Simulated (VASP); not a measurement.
# BaCu in VASP: single point with PBE+D3(BJ)

Aim: the single point of BaCu with PBE+D3(BJ).

All numbers are computed with VASP 6.6.1; they aren't measurements. Logs are shortened: lines on timing, memory, paths and dates and some standing lists are left out, and cuts for length are marked.

## 1. The cell of the first run

The cell holds a slab with vacuum, 4 atoms: a = 4.435 Å, b = 4.435 Å, c = 24.257 Å, α = 90.00°, β = 90.00°, γ = 120.00°.

## 2. Single point, PBE+D3(BJ)

INCAR reads:

```
  ALGO = Normal
  DIPOL = 0.5 0.5 0.500
  EDIFF = 1E-6
  ENCUT = 610
  GGA = PE
  GGA_COMPAT = F
  IDIPOL = 3
  ISIF = 2
  ISMEAR = 0
  IVDW = 12
  LASPH = T
  LCHARG = F
  LDIPOL = T
  LREAL = F
  LWAVE = F
  NBANDS = 37
  NELM = 120
  NELMDL = -8
  PREC = Accurate
  SIGMA = 0.05
```

KPOINTS reads:

```
k-points
0
Gamma
  9 9 1
```

POSCAR reads:

```
BaCu
1.0
    4.4348778900      0.0000000000      0.0000000000
   -2.2174389400      3.8407169200      0.0000000000
    0.0000000000      0.0000000000     24.2566193895
Ba Cu
2 2
Direct
    0.6666666700      0.3333333400      0.4122586021
    0.6666666700      0.3333333400      0.5877413979
    0.3333333300      0.6666666600      0.5000000000
    0.0000000000      0.0000000000      0.5000000000
```

Potentials or basis: VASP PAW PBE potentials, release 64 (Ba_sv, Cu_sv_GW).

Launch:

```console
cat potpaw_PBE.64/Ba_sv/POTCAR potpaw_PBE.64/Cu_sv_GW/POTCAR > POTCAR
mpirun -np 1 vasp_std > vasp.out
```

OUTCAR:

```text
EDIFF = 1E-6
   ENCUT = 610
   GGA = PE
   ISIF = 2
   ISMEAR = 0
   IVDW = 12
   LASPH = T
   LREAL = F
   NELM = 120
   NELMDL = -8
   PREC = Accurate
 IVDW          = 12

 ion  position               nearest neighbor table
   1  0.667  0.333  0.412-   3 3.33   3 3.33   4 3.33   4 3.33   4 3.33   3 3.33   2 4.26
   2  0.667  0.333  0.588-   3 3.33   3 3.33   4 3.33   4 3.33   4 3.33   3 3.33   1 4.26
   3  0.333  0.667  0.500-   4 2.56   4 2.56   4 2.56   1 3.33   2 3.33   1 3.33   2 3.33   1 3.33
                             2 3.33
   4  0.000  0.000  0.500-   3 2.56   3 2.56   3 2.56   2 3.33   1 3.33   1 3.33   2 3.33   2 3.33
                             1 3.33

  LATTYP: Found a hexagonal cell.
 ALAT       =     4.4348778900
 C/A-ratio  =     5.4695123499

  Lattice vectors:

 A1 = (   4.4348778900,   0.0000000000,   0.0000000000)
 A2 = (  -2.2174389400,   3.8407169200,   0.0000000000)
 A3 = (   0.0000000000,   0.0000000000,  24.2566193895)

Analysis of symmetry for initial positions (statically):
=====================================================================
 Subroutine PRICEL returns:
 Original cell was already a primitive cell.

 Routine SETGRP: Setting up the symmetry group for a
 hexagonal supercell.

 Subroutine GETGRP returns: Found 24 space group operations
 (whereof 12 operations were pure point group operations)
 out of a pool of 24 trial point group operations.

The static configuration has the point symmetry D_3h.
 The point group associated with its full space group is D_6h.

Analysis of symmetry for dynamics (positions and initial velocities):
=====================================================================
 Subroutine PRICEL returns:
 Original cell was already a primitive cell.

 Routine SETGRP: Setting up the symmetry group for a
 hexagonal supercell.

 Subroutine GETGRP returns: Found 24 space group operations
 (whereof 12 operations were pure point group operations)
 out of a pool of 24 trial point group operations.

The dynamic configuration has the point symmetry D_3h.
 The point group associated with its full space group is D_6h.

 Subroutine INISYM returns: Found 24 space group operations
 (whereof 12 operations are pure point group operations),
 and found     1 'primitive' translations

----------------------------------------------------------------------------------------

                                     Primitive cell

  volume of cell :     413.1657

  direct lattice vectors                    reciprocal lattice vectors
     4.434877890  0.000000000  0.000000000     0.225485352  0.130184028  0.000000000
    -2.217438940  3.840716920  0.000000000     0.000000000  0.260368056  0.000000000
[... 86 lines left out ...]
   PSTRESS=    0.0 pullay stress
   NELECT =      58.0000    total number of electrons
   NUPDOWN=      -1.0000    fix difference up-down
   EMIN   =  10.00;   EMAX   =-10.00  energy-range for DOS
   EFERMI =   0.00;   METHOD = LEGACY
   ISMEAR =     0;   SIGMA  =   0.05  broadening in eV -4-tet -1-fermi 0-gaus
   EFERMI_NEDOS =   21; number of points for ismear=-14 and -15
   IALGO  =     38    algorithm
   IMIX   =      4    mixing-type and parameters
     AMIX     =   0.40;   BMIX     =  1.00
     AMIX_MAG =   1.60;   BMIX_MAG =  1.00
  volume/ion in A,a.u.               =     103.29       697.04
  Fermi-wavevector in a.u.,A,eV,Ry     =   0.850830  1.607835  9.849414  0.723912
  Thomas-Fermi vector in A             =   1.966868
   LORBIT       =      0    0 simple, 1 ext, 2 COOP (PROOUT), +10 PAW based schemes
   GGA     = PE    functional components
   LHFCALC =     F    Hartree Fock is set to
   AEXX    =    0.0000 exact exchange contribution
   IVDW    =    12    specifies the selected vdW correction
   LEPSILON=     F    determine dielectric tensor
   LRPA    =     F    only Hartree local field effects (RPA)
 non-spin polarized calculation
 Gauss-broadening in eV      SIGMA  =   0.05
  energy-cutoff  :      610.00
  volume of cell :      413.17
 maximum number of plane-waves:     14180
 NGX is ok and might be reduce to    36
   NGX = 17   NGY = 17   NGZ = 97

 number of electron      57.9999998 magnetization

 dipolmoment           0.000000      0.000000     -0.000000 electrons x Angstroem

 Free energy of the ion-electron system (eV)
  ---------------------------------------------------
  ext. energy  EPLUGINS =         0.00000000
  ---------------------------------------------------
  free energy    TOTEN  =       -11.18330423 eV

  energy without entropy =      -11.18196912  energy(sigma->0) =      -11.18263668

 E-fermi :  -0.6719     XC(G=0):  -3.5854

 val. band max:       -0.7301960213   @ k =   0.4444   0.1111   0.0000
 cond. band min:      -0.6045967940   @ k =   0.2222   0.1111   0.0000
 fundamental gap:      0.1255992274
 Fermi energy:        -0.6719354366

 k-point     1 :       0.0000    0.0000    0.0000
  band No.  band energies     occupation
      1    -113.1179      2.00000
      2    -113.1111      2.00000
      3     -70.5392      2.00000
      4     -70.5322      2.00000
      5     -70.5183      2.00000
      6     -70.5183      2.00000
[... 469 lines left out ...]
     36       2.1800      0.00000
     37       2.5117      0.00000

------------------------ aborting loop because EDIFF is reached ----------------------------------------

 vacuum level on the upper side and lower side of the slab       (xc-potential included)        -0.162        -0.162

 Edisp (eV)   -0.89766

 E8    (eV) :    -0.4789

  FORCE on cell =-STRESS in cart. coord.  units (eV):
  Direction    XX          YY          ZZ          XY          YZ          ZX
  --------------------------------------------------------------------------------------
  -------------------------------------------------------------------------------------
  Total      -1.59990    -1.59990    -1.07464    -0.00000     0.00000    -0.00000
  in kB      -6.20409    -6.20409    -4.16726    -0.00000     0.00000    -0.00000
  external pressure =       -5.53 kB  Pullay stress =        0.00 kB

 VOLUME and BASIS-vectors are now :
 -----------------------------------------------------------------------------
  energy-cutoff  :      610.00
  volume of cell :      413.17
      direct lattice vectors                 reciprocal lattice vectors
     4.434877890  0.000000000  0.000000000     0.225485352  0.130184028  0.000000000
    -2.217438940  3.840716920  0.000000000     0.000000000  0.260368056  0.000000000
     0.000000000  0.000000000 24.256619389     0.000000000  0.000000000  0.041225860

 POSITION                                       TOTAL-FORCE (eV/Angst)
 -----------------------------------------------------------------------------------
      2.21744      1.28024     10.00000        -0.000000      0.000000      0.104922
      2.21744      1.28024     14.25662         0.000000      0.000000     -0.104922
      0.00000      2.56048     12.12831         0.000000      0.000000      0.000000
      0.00000      0.00000     12.12831        -0.000000     -0.000000      0.000000
 -----------------------------------------------------------------------------------
    total drift:                               -0.000000      0.000312      0.000000

  FREE ENERGIE OF THE ION-ELECTRON SYSTEM (eV)
  ---------------------------------------------------
  free  energy   TOTEN  =       -12.0809614454 eV

  energy  without entropy=      -12.0796263426  energy(sigma->0) =      -12.08029389

 vacuum level on the upper side and lower side of the slab         1.751         1.751
```

Wall time 14 min (1 thread of Intel Xeon Platinum 8375C at 2.90GHz (Ice Lake), shared host); peak memory 0.69 GiB.

Results:

```
Free energy                : -12.0810 eV
Largest force              : 0.105 eV/Å
Dispersion energy per atom : -0.224 eV
```

Forces on the atoms (eV/Å):
```
Ba   0.000  0.000  0.105
Ba   0.000  0.000 -0.105
Cu   0.000  0.000  0.000
Cu   0.000  0.000  0.000
```

Levels at points of the mesh, in eV from the Fermi level:
```tsv
k point	band 26	band 27	band 28	band 29	band 30	band 31	band 32	band 33
(0.00, 0.00, 0.00)	-2.30	-2.30	-2.01	-0.24	0.48	0.83	1.35	1.35
```

Caveat: spin-orbit coupling is left out, which moves the levels of the heavy elements.
